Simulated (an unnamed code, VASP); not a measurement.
One calculation of Ca3ZrN3, two programs

```
Ca Zr N
1.0
     3.43692    1.98431    2.80920
    -3.43692    1.98431    2.80920
     0.00000   -3.96862    2.80920
Ca Zr N
3 1 3
Direct
  0.49575 0.99707 0.49575
  0.49575 0.49575 0.99707
  0.99707 0.49575 0.49575
  0.97290 0.97290 0.97290
  0.00058 0.53756 0.00058
  0.00058 0.00058 0.53756
  0.53756 0.00058 0.00058
```

Alike in both runs: task single point; functional PBE; k mesh 6 × 6 × 6; occupations gaussian, width 0.2 eV; no spin polarisation.

```csv
,VASP,unnamed code
version,VASP 6.6.1,unnamed code
potentials or method,"VASP PAW PBE potentials, release 64 (Ca_sv, Zr_sv, N)","scalar-relativistic, plane waves, PAW"
plane-wave cutoff (eV),520,420
valence electrons in the cell,57,57
```

```tsv
	VASP	unnamed code	unnamed code less VASP
gap on the k mesh at the Fermi level (eV)	none	none	-
pressure (GPa)	0.4	0.1	-0.33
rms of the force components (eV/Å)	0.006	0.002	-0.0040
```

Atom by atom the forces differ by 0.006 eV/Å (rms over components). A gap of «none» marks a metal or a gap that the smearing closes. With one functional, cell and mesh, what is left measures potentials, basis and numerics.

How long it took:

- unnamed code: 15 s of wall time on 1 thread of an AMD EPYC 7R43 (Zen 3), started by `dft run input.yaml --threads 1 --pin off --max-ram 2560MiB --backend cpu --events-out ev --progress --plain --runs-dir out`.

Each run was timed once on a shared host, so it is rough. A run may also have computed things that aren't shown. The unnamed code was a development build.
